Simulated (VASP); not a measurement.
# Lu3AlN4 (P4/mmm) in VASP: a series of runs

Lu3AlN4 is run at these levels: PBE; tasks: single point, relaxation of cell and atoms.

Everything below comes from runs of VASP 6.6.1. Logs are shortened: lines on timing, memory, paths and dates and some standing lists are left out, and cuts for length are marked.

## 1. The cell of the first run

Symmetry: P4/mmm, No. 123, tetragonal system. The conventional cell has a = 3.330 Å, b = 3.330 Å, c = 9.111 Å, α = 90.00°, β = 90.00°, γ = 90.00°. Within 2.9 Å of Lu (site symmetry 4mm) lie 6 N at 2.16 to 2.40 Å. Within 3.1 Å of Lu (site symmetry 4/mmm) lie 6 N at 2.35 to 2.46 Å. Within 2.8 Å of Al (site symmetry 4/mmm) lie 6 N at 2.09 to 2.35 Å. N (site symmetry 4mm) has 1 Al at 2.09 Å and 5 Lu at 2.36 to 2.46 Å within 2.8 Å. Within 2.9 Å of N (site symmetry 4/mmm) lie 2 Lu at 2.16 Å and 4 Al at 2.35 Å. N (site symmetry 4/mmm) has 6 Lu at 2.35 to 2.40 Å within 3.1 Å.

## 2. Single point, PBE

File INCAR:

```
SYSTEM = Lu3AlN4
PREC = Accurate ; ENCUT = 600
EDIFF = 1E-6 ; ISMEAR = 0
SIGMA = 0.15 ; LREAL = .FALSE.
LASPH = .TRUE. ; NELM = 120
ALGO = Normal ; ISIF = 2
LWAVE = .FALSE. ; LCHARG = .FALSE.
GGA = PE ; NBANDS = 59
GGA_COMPAT = .FALSE.
```

File KPOINTS:

```
regular mesh
0
G
  3 3 2
  0 0 0
```

File POSCAR:

```
Lu3AlN4
1.0
    3.3298561502      0.0000000000      0.0000000000
    0.0000000000      3.3298561502      0.0000000000
    0.0000000000      0.0000000000      9.1111023715
Lu Al N
3 1 4
Direct
    0.5000000000      0.5000000000      0.2370328580
    0.5000000000      0.5000000000      0.7629671420
    0.0000000000      0.0000000000      0.5000000000
    0.0000000000      0.0000000000      0.0000000000
    0.0000000000      0.0000000000      0.7705081737
    0.0000000000      0.0000000000      0.2294918263
    0.5000000000      0.5000000000      0.0000000000
    0.5000000000      0.5000000000      0.5000000000
```

Potentials or basis: VASP PAW PBE potentials, release 64 (Lu, Al, N).

Run with:

```console
$ cat potpaw_PBE.64/Lu/POTCAR potpaw_PBE.64/Al/POTCAR potpaw_PBE.64/N/POTCAR > POTCAR
$ mpirun -np 1 vasp_std > vasp.out
```

OUTCAR:

```text
SYSTEM = Lu3AlN4
   PREC = Accurate
   ENCUT = 600
   EDIFF = 1E-6
   ISMEAR = 0
   LREAL = .FALSE.
   LASPH = .TRUE.
   NELM = 120
   ISIF = 2
   GGA = PE

 ion  position               nearest neighbor table
   1  0.500  0.500  0.237-   7 2.16   6 2.36   6 2.36   6 2.36   6 2.36   8 2.40   4 3.19   4 3.19
                             4 3.19   4 3.19   3 3.36   3 3.36   3 3.36   3 3.36
   2  0.500  0.500  0.763-   7 2.16   5 2.36   5 2.36   5 2.36   5 2.36   8 2.40   4 3.19   4 3.19
                             4 3.19   4 3.19   3 3.36   3 3.36   3 3.36   3 3.36
   3  0.000  0.000  0.500-   8 2.35   8 2.35   8 2.35   8 2.35   5 2.46   6 2.46   2 3.36   2 3.36
                             1 3.36   2 3.36   1 3.36   1 3.36   2 3.36   1 3.36
   4  0.000  0.000  0.000-   5 2.09   6 2.09   7 2.35   7 2.35   7 2.35   7 2.35   2 3.19   2 3.19
                             1 3.19   2 3.19   1 3.19   1 3.19   2 3.19   1 3.19
   5  0.000  0.000  0.771-   4 2.09   2 2.36   2 2.36   2 2.36   2 2.36   3 2.46
   6  0.000  0.000  0.229-   4 2.09   1 2.36   1 2.36   1 2.36   1 2.36   3 2.46
   7  0.500  0.500  0.000-   1 2.16   2 2.16   4 2.35   4 2.35   4 2.35   4 2.35
   8  0.500  0.500  0.500-   3 2.35   3 2.35   3 2.35   3 2.35   1 2.40   2 2.40

  LATTYP: Found a simple tetragonal cell.
 ALAT       =     3.3298561502
 C/A-ratio  =     2.7361849763

  Lattice vectors:

 A1 = (   3.3298561502,   0.0000000000,   0.0000000000)
 A2 = (   0.0000000000,   3.3298561502,   0.0000000000)
 A3 = (   0.0000000000,   0.0000000000,   9.1111023715)

Analysis of symmetry for initial positions (statically):
=====================================================================
 Subroutine PRICEL returns:
 Original cell was already a primitive cell.

 Routine SETGRP: Setting up the symmetry group for a
 simple tetragonal supercell.

 Subroutine GETGRP returns: Found 16 space group operations
 (whereof 16 operations were pure point group operations)
 out of a pool of 16 trial point group operations.

The static configuration has the point symmetry D_4h.

Analysis of symmetry for dynamics (positions and initial velocities):
=====================================================================
 Subroutine PRICEL returns:
 Original cell was already a primitive cell.

 Routine SETGRP: Setting up the symmetry group for a
 simple tetragonal supercell.

 Subroutine GETGRP returns: Found 16 space group operations
 (whereof 16 operations were pure point group operations)
 out of a pool of 16 trial point group operations.

The dynamic configuration has the point symmetry D_4h.

 Subroutine INISYM returns: Found 16 space group operations
 (whereof 16 operations are pure point group operations),
 and found     1 'primitive' translations

----------------------------------------------------------------------------------------

                                     Primitive cell

  volume of cell :     101.0234

  direct lattice vectors                    reciprocal lattice vectors
     3.329856150  0.000000000  0.000000000     0.300313273  0.000000000  0.000000000
     0.000000000  3.329856150  0.000000000     0.000000000  0.300313273  0.000000000
     0.000000000  0.000000000  9.111102371     0.000000000  0.000000000  0.109756203

  length of vectors
     3.329856150  3.329856150  9.111102371     0.300313273  0.300313273  0.109756203

  position of ions in fractional coordinates (direct lattice)
     0.500000000  0.500000000  0.237032858
     0.500000000  0.500000000  0.762967142
     0.000000000  0.000000000  0.500000000
     0.000000000  0.000000000  0.000000000
     0.000000000  0.000000000  0.770508174
     0.000000000  0.000000000  0.229491826
     0.500000000  0.500000000  0.000000000
     0.500000000  0.500000000  0.500000000

  ion indices of the primitive-cell ions
   primitive index   ion index
                 1           1
                 2           2
                 3           3
                 4           4
                 5           5
                 6           6
                 7           7
                 8           8

----------------------------------------------------------------------------------------

 KPOINTS: regular mesh

Automatic generation of k-mesh.
 Grid dimensions read from file:
 generate k-points for:    3    3    2

 Generating k-lattice:

  Cartesian coordinates                     Fractional coordinates (reciprocal lattice)
     0.100104424  0.000000000  0.000000000     0.333333333  0.000000000  0.000000000
     0.000000000  0.100104424  0.000000000     0.000000000  0.333333333  0.000000000
     0.000000000  0.000000000  0.054878101     0.000000000  0.000000000  0.500000000

  Length of vectors
     0.100104424  0.100104424  0.054878101

  Shift w.r.t. Gamma in fractional coordinates (k-lattice)
     0.000000000  0.000000000  0.000000000

 Subroutine IBZKPT returns following result:
 ===========================================

 Found      6 irreducible k-points:

 Following reciprocal coordinates:
            Coordinates               Weight
  0.000000  0.000000  0.000000      1.000000
  0.333333  0.000000  0.000000      4.000000
  0.333333  0.333333  0.000000      4.000000
  0.000000  0.000000  0.500000      1.000000
  0.333333  0.000000  0.500000      4.000000
  0.333333  0.333333  0.500000      4.000000
   k-points           NKPTS =      6   k-points in BZ     NKDIM =      6   number of bands    NBANDS=     59
   number of dos      NEDOS =    301   number of ions     NIONS =      8
   total plane-waves  NPLWV =  62720
   dimension x,y,z NGX =    28 NGY =   28 NGZ =   80
   dimension x,y,z NGXF=    56 NGYF=   56 NGZF=  160
   ions per type =               3   1   4
   NGX,Y,Z   is equivalent  to a cutoff of  13.98, 13.98, 14.60 a.u.
   NGXF,Y,Z  is equivalent  to a cutoff of  27.96, 27.96, 29.19 a.u.
 SYSTEM =  Lu3AlN4
   PREC   = accura    normal or accurate (medium, high low for compatibility)
   ISTART =      0    job   : 0-new  1-cont  2-samecut
   ICHARG =      2    charge: 1-file 2-atom 10-const
   ISPIN  =      1    spin polarized calculation?
   LNONCOLLINEAR =      F non collinear calculations
   LSORBIT =      F    spin-orbit coupling
   LASPH  =      T    aspherical Exc in radial PAW
   ENCUT  =  600.0 eV  44.10 Ry    6.64 a.u.   6.65  6.65 18.20*2*pi/ulx,y,z
   NELM   =    120;   NELMIN=  2; NELMDL= -5     # of ELM steps
   EDIFF  = 0.1E-05   stopping-criterion for ELM
   LREAL  =      F    real-space projection
   EDIFFG = 0.1E-04   stopping-criterion for IOM
   NSW    =      0    number of steps for IOM
   IBRION =     -1    ionic relax: 0-MD 1-quasi-New 2-CG
   NFREE  =      0    steps in history (QN), initial steepest desc. (CG)
   ISIF   =      2    stress and relaxation
   ISYM   =      2    0-nonsym 1-usesym 2-fastsym
   POTIM  = 0.5000    time-step for ionic-motion
   TEBEG  =    0.0;   TEEND  =   0.0 temperature during run
   PSTRESS=    0.0 pullay stress
   NELECT =      98.0000    total number of electrons
   NUPDOWN=      -1.0000    fix difference up-down
   EMIN   =  10.00;   EMAX   =-10.00  energy-range for DOS
   EFERMI =   0.00;   METHOD = LEGACY
   ISMEAR =     0;   SIGMA  =   0.15  broadening in eV -4-tet -1-fermi 0-gaus
   EFERMI_NEDOS =   21; number of points for ismear=-14 and -15
   IALGO  =     38    algorithm
   IMIX   =      4    mixing-type and parameters
     AMIX     =   0.40;   BMIX     =  1.00
     AMIX_MAG =   1.60;   BMIX_MAG =  1.00
  volume/ion in A,a.u.               =      12.63        85.22
  Fermi-wavevector in a.u.,A,eV,Ry     =   1.620601  3.062493 35.733650  2.626349
  Thomas-Fermi vector in A             =   2.714514
   LORBIT       =      0    0 simple, 1 ext, 2 COOP (PROOUT), +10 PAW based schemes
   GGA     = PE    functional components
   LHFCALC =     F    Hartree Fock is set to
   AEXX    =    0.0000 exact exchange contribution
   IVDW    =     0    specifies the selected vdW correction
   LEPSILON=     F    determine dielectric tensor
   LRPA    =     F    only Hartree local field effects (RPA)
 non-spin polarized calculation
 Gauss-broadening in eV      SIGMA  =   0.15
  energy-cutoff  :      600.00
  volume of cell :      101.02
 maximum number of plane-waves:      3390
 NGX is ok and might be reduce to    28

 number of electron      98.0000003 magnetization

 Free energy of the ion-electron system (eV)
  ---------------------------------------------------
  ext. energy  EPLUGINS =         0.00000000
  ---------------------------------------------------
  free energy    TOTEN  =       -61.88092013 eV

  energy without entropy =      -61.86103511  energy(sigma->0) =      -61.87097762

 E-fermi :   4.5976     XC(G=0): -12.2454

 val. band max:        4.5915223932   @ k =   0.0000   0.0000   0.0000
 cond. band min:       4.6686668725   @ k =   0.0000   0.0000   0.5000
 fundamental gap:      0.0771444793
 Fermi energy:         4.5975883184

 k-point     1 :       0.0000    0.0000    0.0000
  band No.  band energies     occupation
      1     -50.3154      2.00000
      2     -49.8860      2.00000
      3     -49.8851      2.00000
      4     -21.3090      2.00000
      5     -20.8982      2.00000
      6     -20.8982      2.00000
[... 51 lines left out ...]
     58      10.2597      0.00000
     59      10.7917      0.00000

 k-point     2 :       0.3333    0.0000    0.0000
  band No.  band energies     occupation
      1     -50.3009      2.00000
      2     -49.8722      2.00000
      3     -49.8721      2.00000
      4     -21.3609      2.00000
      5     -21.3133      2.00000
      6     -20.9332      2.00000
[... 51 lines left out ...]
     58      11.4505      0.00000
     59      11.4993      0.00000

 k-point     3 :       0.3333    0.3333    0.0000
  band No.  band energies     occupation
      1     -50.2874      2.00000
      2     -49.8588      2.00000
      3     -49.8585      2.00000
      4     -21.2631      2.00000
      5     -21.2078      2.00000
      6     -21.2050      2.00000
[... 51 lines left out ...]
     58      11.4237      0.00000
     59      11.8159      0.00000

 k-point     4 :       0.0000    0.0000    0.5000
  band No.  band energies     occupation
      1     -50.3154      2.00000
      2     -49.8863      2.00000
      3     -49.8848      2.00000
      4     -21.3200      2.00000
      5     -20.8981      2.00000
      6     -20.8981      2.00000
[... 51 lines left out ...]
     58      10.1938      0.00000
     59      10.2855      0.00000

 k-point     5 :       0.3333    0.0000    0.5000
  band No.  band energies     occupation
      1     -50.3009      2.00000
      2     -49.8724      2.00000
      3     -49.8718      2.00000
      4     -21.3535      2.00000
      5     -21.3158      2.00000
      6     -20.9283      2.00000
[... 51 lines left out ...]
     58      10.5136      0.00000
     59      10.6899      0.00000

 k-point     6 :       0.3333    0.3333    0.5000
  band No.  band energies     occupation
      1     -50.2874      2.00000
      2     -49.8588      2.00000
      3     -49.8585      2.00000
      4     -21.2589      2.00000
      5     -21.2089      2.00000
      6     -21.2047      2.00000
[... 51 lines left out ...]
     58      11.5650      0.00000
     59      11.8773      0.00000

------------------------ aborting loop because EDIFF is reached ----------------------------------------

  FORCE on cell =-STRESS in cart. coord.  units (eV):
  Direction    XX          YY          ZZ          XY          YZ          ZX
  --------------------------------------------------------------------------------------
  -------------------------------------------------------------------------------------
  Total        0.3632672      0.3632672      0.3400149      0.0000000     -0.0000000      0.0000000
  in kB        5.7612255      5.7612255      5.3924558      0.0000000     -0.0000000      0.0000000
  external PRESSURE =       5.6383023 kB  Pullay stress =       0.0000000 kB

 VOLUME and BASIS-vectors are now :
 -----------------------------------------------------------------------------
  energy-cutoff  :      600.00
  volume of cell :      101.02
      direct lattice vectors                 reciprocal lattice vectors
     3.329856150  0.000000000  0.000000000     0.300313273  0.000000000  0.000000000
     0.000000000  3.329856150  0.000000000     0.000000000  0.300313273  0.000000000
     0.000000000  0.000000000  9.111102371     0.000000000  0.000000000  0.109756203

 POSITION                                       TOTAL-FORCE (eV/Angst)
 -----------------------------------------------------------------------------------
      1.66493      1.66493      2.15963        -0.000000      0.000000      0.047858
      1.66493      1.66493      6.95147         0.000000      0.000000     -0.047858
      0.00000      0.00000      4.55555        -0.000000     -0.000000      0.000000
      0.00000      0.00000      0.00000        -0.000000     -0.000000      0.000000
      0.00000      0.00000      7.02018        -0.000000     -0.000000      0.030706
      0.00000      0.00000      2.09092        -0.000000     -0.000000     -0.030706
      1.66493      1.66493      0.00000        -0.000000     -0.000000      0.000000
      1.66493      1.66493      4.55555        -0.000000     -0.000000      0.000000
 -----------------------------------------------------------------------------------
    total drift:                                0.000000      0.000000     -0.000000

  FREE ENERGIE OF THE ION-ELECTRON SYSTEM (eV)
  ---------------------------------------------------
  free  energy   TOTEN  =       -61.8809201329 eV

  energy  without entropy=      -61.8610351103  energy(sigma->0) =      -61.87097762
```

Wall time 83 s (1 thread of Intel Xeon 8481C, shared host); peak memory 0.26 GiB.

What came out:

```yaml
Free_energy: -61.8809 eV
Pressure: 0.6 GPa
Largest_force: 0.048 eV/Å
Band_gap_on_the_k_mesh: 0.06 eV
```

Forces in eV/Å, atoms in the order of the input:
```
Lu   0.000  0.000  0.048
Lu   0.000  0.000 -0.048
Lu   0.000  0.000  0.000
Al   0.000  0.000  0.000
N    0.000  0.000  0.031
N    0.000  0.000 -0.031
N    0.000  0.000  0.000
N    0.000  0.000  0.000
```

Levels at points of the mesh, in eV from the valence-band top:
```tsv
k point	band 45	band 46	band 47	band 48	band 49	band 50	band 51	band 52	band 53	band 54
(0.00, 0.00, 0.00)	-0.58	-0.58	0.00	0.00	0.00	0.06	1.22	1.85	2.10	3.68
(0.00, 0.00, 0.50)	-0.65	-0.34	-0.34	-0.33	-0.33	0.14	0.96	2.35	2.61	4.21
```

Caveat: the k points lie up to 0.63 Å⁻¹ apart; the smearing spreads over this small gap; semilocal functionals underestimate gaps, and a narrow one can read as zero; spin-orbit coupling is left out, which moves the levels of the heavy elements. A k mesh can miss the band edges.

## 3. Single point, PBE

This run uses another cell than the first one, of 12.56 Å³/atom.

Edit INCAR of step 2 so:

```diff
@@ -3,3 +3,3 @@
 EDIFF = 1E-6 ; ISMEAR = 0
-SIGMA = 0.15 ; LREAL = .FALSE.
+SIGMA = 0.2 ; LREAL = .FALSE.
 LASPH = .TRUE. ; NELM = 120
```

File KPOINTS:

```
regular mesh
0
G
  6 6 4
  0 0 0
```

File POSCAR:

```
Lu3AlN4
1.0
    3.3101445919      0.0000000000      0.0000000000
    0.0000000000      3.3101445919      0.0000000000
    0.0000000000      0.0000000000      9.1673207341
Lu Al N
3 1 4
Direct
    0.5000000000      0.5000000000      0.2368428195
    0.5000000000      0.5000000000      0.7631571805
    0.0000000000      0.0000000000      0.5000000000
    0.0000000000      0.0000000000      0.0000000000
    0.0000000000      0.0000000000      0.7696489676
    0.0000000000      0.0000000000      0.2303510324
    0.5000000000      0.5000000000      0.0000000000
    0.5000000000      0.5000000000      0.5000000000
```

Potentials or basis: VASP PAW PBE potentials, release 64 (Lu, Al, N).

Run with:

```console
$ cat potpaw_PBE.64/Lu/POTCAR potpaw_PBE.64/Al/POTCAR potpaw_PBE.64/N/POTCAR > POTCAR
$ mpirun -np 1 vasp_std > vasp.out
```

Wall time 6.3 min (1 thread of Oxide Virtual Turin-like, shared host); peak memory 0.33 GiB.

It converged, with:

* Free energy: -62.2523 eV
* Pressure: 0.9 GPa
* Largest force: 0.070 eV/Å
* Band gap on the k mesh: 0.09 eV

Forces in eV/Å, atoms in the order of the input:
```
Lu   0.000  0.000  0.070
Lu   0.000  0.000 -0.070
Lu   0.000  0.000  0.000
Al   0.000  0.000  0.000
N    0.000  0.000  0.028
N    0.000  0.000 -0.028
N    0.000  0.000  0.000
N    0.000  0.000  0.000
```

Stress tensor (GPa, compression positive):
```
0.93 0.00 0.00
0.00 0.93 0.00
0.00 0.00 0.79
```

Levels at points of the mesh, in eV from the valence-band top:
```tsv
k point	band 46	band 47	band 48	band 49	band 50	band 51	band 52	band 53
(0.00, 0.00, 0.00)	-0.53	-0.05	0.00	0.00	0.09	1.22	1.83	2.07
(0.50, 0.00, 0.00)	-2.74	-1.95	-1.34	-1.34	4.05	4.76	5.03	5.04
(0.50, 0.50, 0.00)	-1.91	-0.74	-0.74	-0.40	0.39	0.39	2.79	4.66
(0.00, 0.00, 0.50)	-0.31	-0.31	-0.30	-0.30	0.16	0.97	2.31	2.60
(0.50, 0.00, 0.50)	-2.62	-1.84	-1.51	-1.38	3.88	4.43	5.39	5.48
(0.50, 0.50, 0.50)	-1.63	-1.63	-1.45	-1.45	1.53	1.53	2.93	2.93
```

Caveat: semilocal functionals underestimate gaps, and a narrow one can read as zero; spin-orbit coupling is left out, which moves the levels of the heavy elements. A k mesh can miss the band edges.

(Part 1 of 2 ends here.)
